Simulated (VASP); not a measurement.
# W in VASP: single point with PBE

Aim: the single point of W with PBE.

Program: VASP 6.6.1. These are calculated values, not measurements. Logs are shortened: lines on timing, memory, paths and dates and some standing lists are left out, and cuts for length are marked.

### Step 1. The cell of the first run

The cell holds a slab with vacuum, 4 atoms: a = 3.229 Å, b = 3.229 Å, c = 29.804 Å, α = 90.00°, β = 90.00°, γ = 90.00°.

### Step 2. Single point, PBE

Input file INCAR:

```
SYSTEM = W
  PREC = Accurate
  ENCUT = 400
  EDIFF = 1E-6
  ISMEAR = 1
  SIGMA = 0.1
  LREAL = .False.
  LASPH = .True.
  NELM = 120
  ALGO = Normal
  ISIF = 2
  LWAVE = .False.
  LCHARG = .False.
  LDIPOL = .True.
  IDIPOL = 3
  DIPOL = 0.5 0.5 0.713
  GGA = PE
  NBANDS = 36
  GGA_COMPAT = .False.
  NELMDL = -8
```

Input file KPOINTS:

```
regular mesh
0
Gamma
  10 10 1
  0 0 0
```

Input file POSCAR:

```
W
1.0
    3.2288346157      0.0000000000      0.0000000000
    0.0000000000      3.2288346157      0.0000000000
    0.0000000000      0.0000000000     29.8036051361
W
4
Direct
    0.0000000000      0.0000000000      0.6386442794
    0.5000000000      0.5000000000      0.6837062575
    1.0000000000      0.0000000000      0.7427027129
    0.5000000000      0.5000000000      0.7859081644
```

Potentials or basis: VASP PAW PBE potentials, release 64 (W_sv).

Run with:

```console
$ cat potpaw_PBE.64/W_sv/POTCAR > POTCAR
$ mpirun -np 1 vasp_std > vasp.out
```

OUTCAR:

```text
SYSTEM = W
   PREC = Accurate
   ENCUT = 400
   EDIFF = 1E-6
   ISMEAR = 1
   LREAL = .False.
   LASPH = .True.
   NELM = 120
   ISIF = 2
   GGA = PE
   NELMDL = -8

 ion  position               nearest neighbor table
   1  0.000  0.000  0.639-   2 2.65   2 2.65   2 2.65   2 2.65   3 3.10
   2  0.500  0.500  0.684-   1 2.65   1 2.65   1 2.65   1 2.65   3 2.88   3 2.88   3 2.88   3 2.88
                             4 3.05
   3  0.000  0.000  0.743-   4 2.62   4 2.62   4 2.62   4 2.62   2 2.88   2 2.88   2 2.88   2 2.88
                             1 3.10
   4  0.500  0.500  0.786-   3 2.62   3 2.62   3 2.62   3 2.62   2 3.05

  LATTYP: Found a simple tetragonal cell.
 ALAT       =     3.2288346157
 C/A-ratio  =     9.2304526813

  Lattice vectors:

 A1 = (   3.2288346157,   0.0000000000,   0.0000000000)
 A2 = (   0.0000000000,   3.2288346157,   0.0000000000)
 A3 = (   0.0000000000,   0.0000000000,  29.8036051361)

Analysis of symmetry for initial positions (statically):
=====================================================================
 Subroutine PRICEL returns:
 Original cell was already a primitive cell.

 Routine SETGRP: Setting up the symmetry group for a
 simple tetragonal supercell.

 Subroutine GETGRP returns: Found  8 space group operations
 (whereof  8 operations were pure point group operations)
 out of a pool of 16 trial point group operations.

The static configuration has the point symmetry C_4v.

Analysis of symmetry for dynamics (positions and initial velocities):
=====================================================================
 Subroutine PRICEL returns:
 Original cell was already a primitive cell.

 Routine SETGRP: Setting up the symmetry group for a
 simple tetragonal supercell.

 Subroutine GETGRP returns: Found  8 space group operations
 (whereof  8 operations were pure point group operations)
 out of a pool of 16 trial point group operations.

The dynamic configuration has the point symmetry C_4v.

 Subroutine INISYM returns: Found  8 space group operations
 (whereof  8 operations are pure point group operations),
 and found     1 'primitive' translations

----------------------------------------------------------------------------------------

                                     Primitive cell

  volume of cell :     310.7137

  direct lattice vectors                    reciprocal lattice vectors
     3.228834616  0.000000000  0.000000000     0.309709266  0.000000000  0.000000000
     0.000000000  3.228834616  0.000000000     0.000000000  0.309709266  0.000000000
     0.000000000  0.000000000 29.803605136     0.000000000  0.000000000  0.033552988

  length of vectors
     3.228834616  3.228834616 29.803605136     0.309709266  0.309709266  0.033552988

  position of ions in fractional coordinates (direct lattice)
     0.000000000  0.000000000  0.638644279
     0.500000000  0.500000000  0.683706257
     0.000000000  0.000000000  0.742702713
     0.500000000  0.500000000  0.785908164

  ion indices of the primitive-cell ions
   primitive index   ion index
                 1           1
                 2           2
                 3           3
                 4           4

----------------------------------------------------------------------------------------

 KPOINTS: regular mesh

Automatic generation of k-mesh.
 Grid dimensions read from file:
 generate k-points for:   10   10    1

 Generating k-lattice:

  Cartesian coordinates                     Fractional coordinates (reciprocal lattice)
     0.030970927  0.000000000  0.000000000     0.100000000  0.000000000  0.000000000
     0.000000000  0.030970927  0.000000000     0.000000000  0.100000000  0.000000000
     0.000000000  0.000000000  0.033552988     0.000000000  0.000000000  1.000000000

  Length of vectors
     0.030970927  0.030970927  0.033552988

  Shift w.r.t. Gamma in fractional coordinates (k-lattice)
     0.000000000  0.000000000  0.000000000

 Subroutine IBZKPT returns following result:
 ===========================================

 Found     21 irreducible k-points:

 Following reciprocal coordinates:
            Coordinates               Weight
  0.000000  0.000000  0.000000      1.000000
  0.100000  0.000000  0.000000      4.000000
  0.200000  0.000000  0.000000      4.000000
  0.300000  0.000000  0.000000      4.000000
  0.400000  0.000000  0.000000      4.000000
  0.500000  0.000000  0.000000      2.000000
[... 13 lines left out ...]
  0.500000  0.400000  0.000000      4.000000
  0.500000  0.500000  0.000000      1.000000
   k-points           NKPTS =     21   k-points in BZ     NKDIM =     21   number of bands    NBANDS=     36
   number of dos      NEDOS =    301   number of ions     NIONS =      4
   total plane-waves  NPLWV = 112896
   dimension x,y,z NGX =    24 NGY =   24 NGZ =  196
   dimension x,y,z NGXF=    48 NGYF=   48 NGZF=  392
   ions per type =               4
   NGX,Y,Z   is equivalent  to a cutoff of  12.36, 12.36, 10.93 a.u.
   NGXF,Y,Z  is equivalent  to a cutoff of  24.71, 24.71, 21.87 a.u.
 SYSTEM =  W
   PREC   = accura    normal or accurate (medium, high low for compatibility)
   ISTART =      0    job   : 0-new  1-cont  2-samecut
   ICHARG =      2    charge: 1-file 2-atom 10-const
   ISPIN  =      1    spin polarized calculation?
   LNONCOLLINEAR =      F non collinear calculations
   LSORBIT =      F    spin-orbit coupling
   LASPH  =      T    aspherical Exc in radial PAW
   ENCUT  =  400.0 eV  29.40 Ry    5.42 a.u.   5.27  5.27 48.60*2*pi/ulx,y,z
   NELM   =    120;   NELMIN=  2; NELMDL= -8     # of ELM steps
   EDIFF  = 0.1E-05   stopping-criterion for ELM
   LREAL  =      F    real-space projection
   EDIFFG = 0.1E-04   stopping-criterion for IOM
   NSW    =      0    number of steps for IOM
   IBRION =     -1    ionic relax: 0-MD 1-quasi-New 2-CG
   NFREE  =      0    steps in history (QN), initial steepest desc. (CG)
   ISIF   =      2    stress and relaxation
   ISYM   =      2    0-nonsym 1-usesym 2-fastsym
   POTIM  = 0.5000    time-step for ionic-motion
   TEBEG  =    0.0;   TEEND  =   0.0 temperature during run
   PSTRESS=    0.0 pullay stress
   NELECT =      56.0000    total number of electrons
   NUPDOWN=      -1.0000    fix difference up-down
   EMIN   =  10.00;   EMAX   =-10.00  energy-range for DOS
   EFERMI =   0.00;   METHOD = LEGACY
   ISMEAR =     1;   SIGMA  =   0.10  broadening in eV -4-tet -1-fermi 0-gaus
   EFERMI_NEDOS =   21; number of points for ismear=-14 and -15
   IALGO  =     38    algorithm
   IMIX   =      4    mixing-type and parameters
     AMIX     =   0.40;   BMIX     =  1.00
     AMIX_MAG =   1.60;   BMIX_MAG =  1.00
  volume/ion in A,a.u.               =      77.68       524.20
  Fermi-wavevector in a.u.,A,eV,Ry     =   0.924735  1.747496 11.634820  0.855135
  Thomas-Fermi vector in A             =   2.050513
   LORBIT       =      0    0 simple, 1 ext, 2 COOP (PROOUT), +10 PAW based schemes
   GGA     = PE    functional components
   LHFCALC =     F    Hartree Fock is set to
   AEXX    =    0.0000 exact exchange contribution
   IVDW    =     0    specifies the selected vdW correction
   LEPSILON=     F    determine dielectric tensor
   LRPA    =     F    only Hartree local field effects (RPA)
 non-spin polarized calculation
 Methfessel and Paxton  Order N= 1 SIGMA  =   0.10
  energy-cutoff  :      400.00
  volume of cell :      310.71
 maximum number of plane-waves:      5720
 NGX is ok and might be reduce to    24
   NGX = 11   NGY = 11   NGZ = 97

 dipolmoment           0.000000      0.000000     -0.000127 electrons x Angstroem

 number of electron      55.9999993 magnetization

 dipolmoment           0.000000      0.000000      0.001413 electrons x Angstroem

 Free energy of the ion-electron system (eV)
  ---------------------------------------------------
  ext. energy  EPLUGINS =         0.00000000
  ---------------------------------------------------
  free energy    TOTEN  =       -46.72375365 eV

  energy without entropy =      -46.72462219  energy(sigma->0) =      -46.72404317

 E-fermi :  -0.9156     XC(G=0):  -3.5974

 val. band max:       -0.9690127611   @ k =   0.2000   0.0000   0.0000
 cond. band min:      -0.9030946723   @ k =   0.2000   0.1000   0.0000
 fundamental gap:      0.0659180888
 Fermi energy:        -0.9156459076

 k-point     1 :       0.0000    0.0000    0.0000
  band No.  band energies     occupation
      1     -74.7913      2.00000
      2     -74.7415      2.00000
      3     -74.5846      2.00000
      4     -74.5366      2.00000
      5     -39.2526      2.00000
      6     -39.2526      2.00000
[... 28 lines left out ...]
     35       1.4177      0.00000
     36       2.3275      0.00000

 k-point     2 :       0.1000    0.0000    0.0000
  band No.  band energies     occupation
      1     -74.7857      2.00000
      2     -74.7374      2.00000
      3     -74.5879      2.00000
      4     -74.5406      2.00000
      5     -39.3042      2.00000
      6     -39.2309      2.00000
[... 28 lines left out ...]
     35       1.4383      0.00000
     36       1.9338      0.00000

 k-point     3 :       0.2000    0.0000    0.0000
  band No.  band energies     occupation
      1     -74.7698      2.00000
      2     -74.7259      2.00000
      3     -74.5977      2.00000
      4     -74.5520      2.00000
      5     -39.3848      2.00000
      6     -39.3293      2.00000
[... 28 lines left out ...]
     35       1.7971      0.00000
     36       1.9074      0.00000
[... 625 lines left out ...]
 k-point    20 :       0.5000    0.4000    0.0000
  band No.  band energies     occupation
      1     -74.6969      2.00000
      2     -74.6856      2.00000
      3     -74.6341      2.00000
      4     -74.5879      2.00000
      5     -39.5576      2.00000
      6     -39.5530      2.00000
[... 28 lines left out ...]
     35       2.3483      0.00000
     36       2.3712      0.00000

 k-point    21 :       0.5000    0.5000    0.0000
  band No.  band energies     occupation
      1     -74.6962      2.00000
      2     -74.6850      2.00000
      3     -74.6334      2.00000
      4     -74.5872      2.00000
      5     -39.5812      2.00000
      6     -39.5812      2.00000
[... 28 lines left out ...]
     35       2.2156      0.00000
     36       2.2418      0.00000

------------------------ aborting loop because EDIFF is reached ----------------------------------------

 vacuum level on the upper side and lower side of the slab       (xc-potential included)         0.003        -0.021

  FORCE on cell =-STRESS in cart. coord.  units (eV):
  Direction    XX          YY          ZZ          XY          YZ          ZX
  --------------------------------------------------------------------------------------
  -------------------------------------------------------------------------------------
  Total       -3.6364706     -3.6364706     -1.4229616      0.0000000      0.0000000      0.0000000
  in kB      -18.7512518    -18.7512518     -7.3374197      0.0000000      0.0000000      0.0000000
  external PRESSURE =     -14.9466411 kB  Pullay stress =       0.0000000 kB

 VOLUME and BASIS-vectors are now :
 -----------------------------------------------------------------------------
  energy-cutoff  :      400.00
  volume of cell :      310.71
      direct lattice vectors                 reciprocal lattice vectors
     3.228834616  0.000000000  0.000000000     0.309709266  0.000000000  0.000000000
     0.000000000  3.228834616  0.000000000     0.000000000  0.309709266  0.000000000
     0.000000000  0.000000000 29.803605136     0.000000000  0.000000000  0.033552988

 POSITION                                       TOTAL-FORCE (eV/Angst)
 -----------------------------------------------------------------------------------
      0.00000      0.00000     19.03390         0.000000      0.000000      0.752696
      1.61442      1.61442     20.37691         0.000000      0.000000     -0.545276
      0.00000      0.00000     22.13522         0.000000      0.000000     -0.209015
      1.61442      1.61442     23.42290        -0.000000     -0.000000      0.001595
 -----------------------------------------------------------------------------------
    total drift:                                0.000000     -0.000000     -0.000179

  FREE ENERGIE OF THE ION-ELECTRON SYSTEM (eV)
  ---------------------------------------------------
  free  energy   TOTEN  =       -46.7237536547 eV

  energy  without entropy=      -46.7246221877  energy(sigma->0) =      -46.72404317

 vacuum level on the upper side and lower side of the slab         3.188         3.164
```

It took 7 min on 1 thread of Intel Xeon 6975P-C (Granite Rapids), shared host; peak memory 0.37 GiB.

Results:

```
Free energy            : -46.7238 eV
Largest force          : 0.753 eV/Å
Band gap on the k mesh : zero (bands 28 and 29 overlap by 1.40 eV)
```

Forces in eV/Å, atoms in the order of the input:
```
W    0.000  0.000  0.753
W    0.000  0.000 -0.545
W    0.000  0.000 -0.209
W    0.000  0.000  0.002
```

Levels at points of the mesh, in eV from the Fermi level:
| k point | band 24 | band 25 | band 26 | band 27 | band 28 | band 29 | band 30 | band 31 | band 32 | band 33 |
| --- | --- | --- | --- | --- | --- | --- | --- | --- | --- | --- |
| (0.00, 0.00, 0.00) | -0.64 | -0.64 | -0.25 | -0.12 | -0.12 | -0.11 | -0.06 | 0.10 | 0.89 | 0.89 |
| (0.50, 0.00, 0.00) | -2.60 | -1.13 | -1.08 | -0.39 | -0.36 | 1.27 | 1.47 | 1.81 | 1.90 | 2.82 |
| (0.50, 0.50, 0.00) | -2.07 | -1.36 | -1.36 | 1.23 | 1.23 | 1.62 | 1.72 | 2.39 | 2.39 | 2.52 |

Caveat: spin-orbit coupling is left out, which moves the levels of the heavy elements.

The gap in the log of VASP goes by the Fermi energy; the results here count the filled bands.